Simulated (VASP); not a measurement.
# MgF2 (fluorite type) (Fm-3m) in VASP: notebook

Runs on MgF2 (fluorite type). Level: PBE. Tasks: single point.

Everything below comes from runs of VASP 6.6.1. Logs are shortened: lines on timing, memory, paths and dates and some standing lists are left out, and cuts for length are marked.

**1. The cell of the first run**

Symmetry: Fm-3m, No. 225, cubic system. The conventional cell has a = 4.790 Å, b = 4.790 Å, c = 4.790 Å, α = 90.00°, β = 90.00°, γ = 90.00°. Within 2.7 Å of Mg (site symmetry m-3m) lie 8 F at 2.07 Å. Within 2.7 Å of F (site symmetry -43m) lie 4 Mg at 2.07 Å and 6 F at 2.40 Å.

**2. Single point, PBE (9.16 Å³/atom)**

Input file INCAR:

```
SYSTEM = MgF2
  PREC = Accurate
  ENCUT = 600
  EDIFF = 1E-6
  ISMEAR = -1
  SIGMA = 0.08
  LREAL = .False.
  LASPH = .True.
  NELM = 120
  ALGO = Normal
  ISIF = 2
  LWAVE = .False.
  LCHARG = .False.
  GGA = PE
  NBANDS = 15
  GGA_COMPAT = .False.
```

Input file KPOINTS:

```
regular mesh
0
Gamma
  11 11 11
  0 0 0
```

Input file POSCAR:

```
MgF2
1.0
    0.0000000000      2.3951456142      2.3951456142
    2.3951456142      0.0000000000      2.3951456142
    2.3951456142      2.3951456142      0.0000000000
Mg F
1 2
Direct
    0.0000000000      0.0000000000      0.0000000000
    0.2500000000      0.2500000000      0.2500000000
    0.7500000000      0.7500000000      0.7500000000
```

Potentials or basis: VASP PAW PBE potentials, release 64 (Mg, F).

Run with:

```
> cat potpaw_PBE.64/Mg/POTCAR potpaw_PBE.64/F/POTCAR > POTCAR
> mpirun -np 1 vasp_std > vasp.out
```

OUTCAR:

```text
SYSTEM = MgF2
   PREC = Accurate
   ENCUT = 600
   EDIFF = 1E-6
   ISMEAR = -1
   LREAL = .False.
   LASPH = .True.
   NELM = 120
   ISIF = 2
   GGA = PE

 ion  position               nearest neighbor table
   1  0.000  0.000  0.000-   3 2.07   3 2.07   3 2.07   2 2.07   2 2.07   2 2.07   3 2.07   2 2.07

   2  0.250  0.250  0.250-   1 2.07   1 2.07   1 2.07   1 2.07
   3  0.750  0.750  0.750-   1 2.07   1 2.07   1 2.07   1 2.07

  LATTYP: Found a face centered cubic cell.
 ALAT       =     4.7902912284

  Lattice vectors:

 A1 = (   0.0000000000,   2.3951456142,   2.3951456142)
 A2 = (   2.3951456142,   0.0000000000,   2.3951456142)
 A3 = (   2.3951456142,   2.3951456142,   0.0000000000)

Analysis of symmetry for initial positions (statically):
=====================================================================
 Subroutine PRICEL returns:
 Original cell was already a primitive cell.

 Routine SETGRP: Setting up the symmetry group for a
 face centered cubic supercell.

 Subroutine GETGRP returns: Found 48 space group operations
 (whereof 48 operations were pure point group operations)
 out of a pool of 48 trial point group operations.

The static configuration has the point symmetry O_h .

Analysis of symmetry for dynamics (positions and initial velocities):
=====================================================================
 Subroutine PRICEL returns:
 Original cell was already a primitive cell.

 Routine SETGRP: Setting up the symmetry group for a
 face centered cubic supercell.

 Subroutine GETGRP returns: Found 48 space group operations
 (whereof 48 operations were pure point group operations)
 out of a pool of 48 trial point group operations.

The dynamic configuration has the point symmetry O_h .

 Subroutine INISYM returns: Found 48 space group operations
 (whereof 48 operations are pure point group operations),
 and found     1 'primitive' translations

----------------------------------------------------------------------------------------

                                     Primitive cell

  volume of cell :      27.4806

  direct lattice vectors                    reciprocal lattice vectors
     0.000000000  2.395145614  2.395145614    -0.208755575  0.208755575  0.208755575
     2.395145614  0.000000000  2.395145614     0.208755575 -0.208755575  0.208755575
     2.395145614  2.395145614  0.000000000     0.208755575  0.208755575 -0.208755575

  length of vectors
     3.387247411  3.387247411  3.387247411     0.361575262  0.361575262  0.361575262

  position of ions in fractional coordinates (direct lattice)
     0.000000000  0.000000000  0.000000000
     0.250000000  0.250000000  0.250000000
     0.750000000  0.750000000  0.750000000

  ion indices of the primitive-cell ions
   primitive index   ion index
                 1           1
                 2           2
                 3           3

----------------------------------------------------------------------------------------

 KPOINTS: regular mesh

Automatic generation of k-mesh.
 Grid dimensions read from file:
 generate k-points for:   11   11   11

 Generating k-lattice:

  Cartesian coordinates                     Fractional coordinates (reciprocal lattice)
    -0.018977780  0.018977780  0.018977780     0.090909091  0.000000000  0.000000000
     0.018977780 -0.018977780  0.018977780     0.000000000  0.090909091  0.000000000
     0.018977780  0.018977780 -0.018977780     0.000000000  0.000000000  0.090909091

  Length of vectors
     0.032870478  0.032870478  0.032870478

  Shift w.r.t. Gamma in fractional coordinates (k-lattice)
     0.000000000  0.000000000  0.000000000

 Subroutine IBZKPT returns following result:
 ===========================================

 Found     56 irreducible k-points:

 Following reciprocal coordinates:
            Coordinates               Weight
  0.000000  0.000000  0.000000      1.000000
  0.090909  0.000000  0.000000      8.000000
  0.181818  0.000000  0.000000      8.000000
  0.272727  0.000000  0.000000      8.000000
  0.363636  0.000000  0.000000      8.000000
  0.454545  0.000000  0.000000      8.000000
[... 16 lines left out ...]
 -0.272727  0.181818  0.000000     24.000000
 -0.181818  0.181818  0.000000     12.000000
 [... further k-points ...]
   k-points           NKPTS =     56   k-points in BZ     NKDIM =     56   number of bands    NBANDS=     15
   number of dos      NEDOS =    301   number of ions     NIONS =      3
   total plane-waves  NPLWV =  21952
   dimension x,y,z NGX =    28 NGY =   28 NGZ =   28
   dimension x,y,z NGXF=    56 NGYF=   56 NGZF=   56
   ions per type =               1   2
   NGX,Y,Z   is equivalent  to a cutoff of  13.74, 13.74, 13.74 a.u.
   NGXF,Y,Z  is equivalent  to a cutoff of  27.48, 27.48, 27.48 a.u.
 SYSTEM =  MgF2
   PREC   = accura    normal or accurate (medium, high low for compatibility)
   ISTART =      0    job   : 0-new  1-cont  2-samecut
   ICHARG =      2    charge: 1-file 2-atom 10-const
   ISPIN  =      1    spin polarized calculation?
   LNONCOLLINEAR =      F non collinear calculations
   LSORBIT =      F    spin-orbit coupling
   LASPH  =      T    aspherical Exc in radial PAW
   ENCUT  =  600.0 eV  44.10 Ry    6.64 a.u.   6.77  6.77  6.77*2*pi/ulx,y,z
   NELM   =    120;   NELMIN=  2; NELMDL= -5     # of ELM steps
   EDIFF  = 0.1E-05   stopping-criterion for ELM
   LREAL  =      F    real-space projection
   EDIFFG = 0.1E-04   stopping-criterion for IOM
   NSW    =      0    number of steps for IOM
   IBRION =     -1    ionic relax: 0-MD 1-quasi-New 2-CG
   NFREE  =      0    steps in history (QN), initial steepest desc. (CG)
   ISIF   =      2    stress and relaxation
   ISYM   =      2    0-nonsym 1-usesym 2-fastsym
   POTIM  = 0.5000    time-step for ionic-motion
   TEBEG  =    0.0;   TEEND  =   0.0 temperature during run
   PSTRESS=    0.0 pullay stress
   NELECT =      16.0000    total number of electrons
   NUPDOWN=      -1.0000    fix difference up-down
   EMIN   =  10.00;   EMAX   =-10.00  energy-range for DOS
   EFERMI =   0.00;   METHOD = LEGACY
   ISMEAR =    -1;   SIGMA  =   0.08  broadening in eV -4-tet -1-fermi 0-gaus
   EFERMI_NEDOS =   21; number of points for ismear=-14 and -15
   IALGO  =     38    algorithm
   IMIX   =      4    mixing-type and parameters
     AMIX     =   0.40;   BMIX     =  1.00
     AMIX_MAG =   1.60;   BMIX_MAG =  1.00
  volume/ion in A,a.u.               =       9.16        61.82
  Fermi-wavevector in a.u.,A,eV,Ry     =   1.367014  2.583282 25.425571  1.868727
  Thomas-Fermi vector in A             =   2.493104
   LORBIT       =      0    0 simple, 1 ext, 2 COOP (PROOUT), +10 PAW based schemes
   GGA     = PE    functional components
   LHFCALC =     F    Hartree Fock is set to
   AEXX    =    0.0000 exact exchange contribution
   IVDW    =     0    specifies the selected vdW correction
   LEPSILON=     F    determine dielectric tensor
   LRPA    =     F    only Hartree local field effects (RPA)
 non-spin polarized calculation
  energy-cutoff  :      600.00
  volume of cell :       27.48
 maximum number of plane-waves:       941
   NGX = 13   NGY = 13   NGZ = 13

 number of electron      15.9999991 magnetization

 Free energy of the ion-electron system (eV)
  ---------------------------------------------------
  ext. energy  EPLUGINS =         0.00000000
  ---------------------------------------------------
  free energy    TOTEN  =       -15.12095005 eV

  energy without entropy =      -15.12095005  energy(sigma->0) =      -15.12095005

 E-fermi :   2.6803     XC(G=0): -10.6653

 val. band max:        0.8821499416   @ k =  -0.4545   0.4545   0.0000
 cond. band min:       7.9440099830   @ k =   0.0000   0.0000   0.0000
 fundamental gap:      7.0618600414
 Fermi energy:         2.6803162974

 k-point     1 :       0.0000    0.0000    0.0000
  band No.  band energies     occupation
      1     -21.0495      2.00000
      2     -18.6936      2.00000
      3      -2.1777      2.00000
      4      -2.1777      2.00000
      5      -2.1777      2.00000
      6       0.1435      2.00000
      7       0.1435      2.00000
      8       0.1435      2.00000
      9       7.9440      0.00000
     10      16.4259      0.00000
     11      16.4259      0.00000
     12      16.4259      0.00000
     13      19.8731      0.00000
     14      19.8731      0.00000
     15      23.7220      0.00000

 k-point     2 :       0.0909    0.0000    0.0000
  band No.  band energies     occupation
      1     -20.9979      2.00000
      2     -18.7397      2.00000
      3      -2.1720      2.00000
      4      -2.1472      2.00000
      5      -2.1472      2.00000
      6      -0.0342      2.00000
      7       0.0729      2.00000
      8       0.0729      2.00000
      9       8.2539      0.00000
     10      16.1556      0.00000
     11      16.5776      0.00000
     12      16.5776      0.00000
     13      19.9290      0.00000
     14      19.9290      0.00000
     15      24.2395      0.00000

 k-point     3 :       0.1818    0.0000    0.0000
  band No.  band energies     occupation
      1     -20.8487      2.00000
      2     -18.8740      2.00000
      3      -2.1590      2.00000
      4      -2.0566      2.00000
      5      -2.0566      2.00000
      6      -0.4706      2.00000
      7      -0.1253      2.00000
      8      -0.1253      2.00000
      9       9.0751      0.00000
     10      15.5772      0.00000
     11      17.0172      0.00000
     12      17.0172      0.00000
     13      20.0603      0.00000
     14      20.0603      0.00000
     15      25.0684      0.00000
[... 343 lines left out ...]
 k-point    23 :      -0.2727    0.1818    0.0000
  band No.  band energies     occupation
      1     -20.3081      2.00000
      2     -19.3408      2.00000
      3      -2.9447      2.00000
      4      -1.9451      2.00000
      5      -1.3660      2.00000
      6      -1.3321      2.00000
      7      -1.1402      2.00000
      8       0.3580      2.00000
      9      11.4842      0.00000
     10      14.5882      0.00000
     11      17.7986      0.00000
     12      18.6353      0.00000
     13      19.6695      0.00000
     14      19.9067      0.00000
     15      25.6581      0.00000

 k-point    24 :      -0.1818    0.1818    0.0000
  band No.  band energies     occupation
      1     -20.5533      2.00000
      2     -19.1279      2.00000
      3      -2.7225      2.00000
      4      -1.6523      2.00000
      5      -1.4743      2.00000
      6      -1.4684      2.00000
      7      -0.9021      2.00000
      8       0.3463      2.00000
      9      10.4656      0.00000
     10      14.8651      0.00000
     11      17.7281      0.00000
     12      17.8081      0.00000
     13      19.9111      0.00000
     14      20.1268      0.00000
     15      25.6949      0.00000

 [... further k-points ...]
[... 5 lines left out ...]
  --------------------------------------------------------------------------------------
  -------------------------------------------------------------------------------------
  Total        2.7846166      2.7846166      2.7846166     -0.0000000      0.0000000      0.0000000
  in kB      162.3492281    162.3492281    162.3492281     -0.0000000      0.0000000      0.0000000
  external PRESSURE =     162.3492281 kB  Pullay stress =       0.0000000 kB

 VOLUME and BASIS-vectors are now :
 -----------------------------------------------------------------------------
  energy-cutoff  :      600.00
  volume of cell :       27.48
      direct lattice vectors                 reciprocal lattice vectors
     0.000000000  2.395145614  2.395145614    -0.208755575  0.208755575  0.208755575
     2.395145614  0.000000000  2.395145614     0.208755575 -0.208755575  0.208755575
     2.395145614  2.395145614  0.000000000     0.208755575  0.208755575 -0.208755575

 POSITION                                       TOTAL-FORCE (eV/Angst)
 -----------------------------------------------------------------------------------
      0.00000      0.00000      0.00000         0.000000     -0.000000     -0.000000
      1.19757      1.19757      1.19757        -0.000000      0.000000      0.000000
      3.59272      3.59272      3.59272        -0.000000     -0.000000     -0.000000
 -----------------------------------------------------------------------------------
    total drift:                                0.000000      0.000000      0.000000

  FREE ENERGIE OF THE ION-ELECTRON SYSTEM (eV)
  ---------------------------------------------------
  free  energy   TOTEN  =       -15.1209500474 eV

  energy  without entropy=      -15.1209500474  energy(sigma->0) =      -15.12095005
```

It took 45 s on 1 thread of Intel Xeon 8259CL, shared host; peak memory 0.17 GiB.

Results:

| Property | Result |
| --- | --- |
| Free energy | -15.1210 eV |
| Pressure | 16.2 GPa |
| Band gap on the k mesh | 7.06 eV (least direct gap 7.80 eV) |

Caveat: the cell stands under pressure; an odd mesh through Γ misses points on the zone boundary, where band edges can lie.

**3. Single point, PBE (9.78 Å³/atom)**

This run uses another cell than the first one, of 9.78 Å³/atom.

Input file INCAR:

```
  ALGO = Normal
  EDIFF = 1E-6
  ENCUT = 600
  GGA = PE
  GGA_COMPAT = F
  ISIF = 2
  ISMEAR = -1
  LASPH = T
  LCHARG = F
  LREAL = F
  LWAVE = F
  NBANDS = 15
  NELM = 120
  PREC = Accurate
  SIGMA = 0.08
```

Input file KPOINTS:

```
k-points
0
Gamma
  11 11 11
```

Input file POSCAR:

```
MgF2
1.0
    0.0000000000      2.4483884130      2.4483884130
    2.4483884130      0.0000000000      2.4483884130
    2.4483884130      2.4483884130      0.0000000000
Mg F
1 2
Direct
    0.0000000000      0.0000000000      0.0000000000
    0.2500000000      0.2500000000      0.2500000000
    0.7500000000      0.7500000000      0.7500000000
```

Potentials or basis: VASP PAW PBE potentials, release 64 (Mg, F).

Run with:

```
> cat potpaw_PBE.64/Mg/POTCAR potpaw_PBE.64/F/POTCAR > POTCAR
> mpirun -np 1 vasp_std > vasp.out
```

OUTCAR:

```text
EDIFF = 1E-6
   ENCUT = 600
   GGA = PE
   ISIF = 2
   ISMEAR = -1
   LASPH = T
   LREAL = F
   NELM = 120
   PREC = Accurate

 ion  position               nearest neighbor table
   1  0.000  0.000  0.000-   3 2.12   3 2.12   3 2.12   2 2.12   3 2.12   2 2.12   2 2.12   2 2.12

   2  0.250  0.250  0.250-   1 2.12   1 2.12   1 2.12   1 2.12
   3  0.750  0.750  0.750-   1 2.12   1 2.12   1 2.12   1 2.12

  LATTYP: Found a face centered cubic cell.
[... 615 lines left out ...]
     10      13.8456      0.00000
     11      16.5602      0.00000
     12      16.8123      0.00000
     13      18.7957      0.00000
     14      19.0805      0.00000
     15      24.2666      0.00000

 [... further k-points ...]
[... 5 lines left out ...]
  --------------------------------------------------------------------------------------
  -------------------------------------------------------------------------------------
  Total        1.1291207      1.1291207      1.1291207      0.0000000      0.0000000      0.0000000
  in kB       61.6282756     61.6282756     61.6282756      0.0000000      0.0000000      0.0000000
  external PRESSURE =      61.6282756 kB  Pullay stress =       0.0000000 kB

 VOLUME and BASIS-vectors are now :
 -----------------------------------------------------------------------------
  energy-cutoff  :      600.00
  volume of cell :       29.35
      direct lattice vectors                 reciprocal lattice vectors
     0.000000000  2.448388413  2.448388413    -0.204215964  0.204215964  0.204215964
     2.448388413  0.000000000  2.448388413     0.204215964 -0.204215964  0.204215964
     2.448388413  2.448388413  0.000000000     0.204215964  0.204215964 -0.204215964

 POSITION                                       TOTAL-FORCE (eV/Angst)
 -----------------------------------------------------------------------------------
      0.00000      0.00000      0.00000         0.000000      0.000000      0.000000
      1.22419      1.22419      1.22419         0.000000     -0.000000      0.000000
      3.67258      3.67258      3.67258        -0.000000     -0.000000     -0.000000
 -----------------------------------------------------------------------------------
    total drift:                                0.000000      0.000000      0.000000

  FREE ENERGIE OF THE ION-ELECTRON SYSTEM (eV)
  ---------------------------------------------------
  free  energy   TOTEN  =       -15.2564537724 eV

  energy  without entropy=      -15.2564537723  energy(sigma->0) =      -15.25645377
```

OSZICAR:

```text
N       E                     dE             d eps       ncg     rms          rms(c)
DAV:   1     0.720203224999E+02    0.72020E+02   -0.99665E+03  1800   0.113E+03
DAV:   2    -0.141066845395E+02   -0.86127E+02   -0.80411E+02  2205   0.245E+02
DAV:   3    -0.166122759120E+02   -0.25056E+01   -0.25003E+01  1967   0.395E+01
DAV:   4    -0.166208265462E+02   -0.85506E-02   -0.85505E-02  2121   0.265E+00
DAV:   5    -0.166208629078E+02   -0.36362E-04   -0.36361E-04  2023   0.167E-01    0.710E+00
DAV:   6    -0.152582158012E+02    0.13626E+01   -0.31072E+00  1995   0.169E+01    0.202E+00
DAV:   7    -0.152499347278E+02    0.82811E-02   -0.53371E-02  1834   0.193E+00    0.133E+00
DAV:   8    -0.152561385861E+02   -0.62039E-02   -0.28075E-02  1799   0.198E+00    0.198E-01
DAV:   9    -0.152561198742E+02    0.18712E-04   -0.13308E-03  2219   0.347E-01    0.607E-02
DAV:  10    -0.152564533363E+02   -0.33346E-03   -0.27231E-04  1855   0.130E-01    0.192E-02
DAV:  11    -0.152564531874E+02    0.14882E-06   -0.12361E-05  2051   0.358E-02    0.364E-03
DAV:  12    -0.152564537724E+02   -0.58498E-06   -0.11562E-06  1828   0.947E-03
   1 F= -.15256454E+02 E0= -.15256454E+02  d E =-.984030E-10
```

Run time: 47 s. Hardware: 1 thread of Intel Xeon 8259CL, shared host; peak memory 0.17 GiB.

What came out:

```yaml
Free_energy: -15.2565 eV
Pressure: 6.2 GPa
Band_gap_on_the_k_mesh: 6.58 eV (least direct gap 7.26 eV)
```

Caveat: the cell stands under pressure; an odd mesh through Γ misses points on the zone boundary, where band edges can lie.

**4. Single point, PBE (9.78 Å³/atom)**

This run uses another cell than the first one, of 9.78 Å³/atom.

Input file INCAR:

```
SYSTEM = MgF2
PREC = Accurate ; ENCUT = 600
EDIFF = 1E-6 ; ISMEAR = -1
SIGMA = 0.08 ; LREAL = .False.
LASPH = .True. ; NELM = 120
ALGO = Normal ; ISIF = 2
LWAVE = .False. ; LCHARG = .False.
GGA = PE ; NBANDS = 15
GGA_COMPAT = .False.
```

Input file KPOINTS:

```
Automatic mesh
0
Gamma
  11 11 11
  0 0 0
```

POSCAR is that of step 3.

Run with:

```
> cat potpaw_PBE.64/Mg/POTCAR potpaw_PBE.64/F/POTCAR > POTCAR
> mpirun -np 1 vasp_std > vasp.out
```

It took 42 s on 1 thread of Intel Xeon 8259CL, shared host; peak memory 0.17 GiB.

It converged, with:

```yaml
Free_energy: -15.2565 eV
Pressure: 6.2 GPa
Band_gap_on_the_k_mesh: 6.58 eV (least direct gap 7.26 eV)
```

Levels at points of the mesh, in eV from the valence-band top:
| k point | band 4 | band 5 | band 6 | band 7 | band 8 | band 9 | band 10 | band 11 | band 12 | band 13 |
| --- | --- | --- | --- | --- | --- | --- | --- | --- | --- | --- |
| (0.00, 0.00, 0.00) | -2.79 | -2.79 | -0.68 | -0.68 | -0.68 | 6.58 | 15.13 | 15.13 | 15.13 | 18.66 |

Caveat: the cell stands under pressure; an odd mesh through Γ misses points on the zone boundary, where band edges can lie.
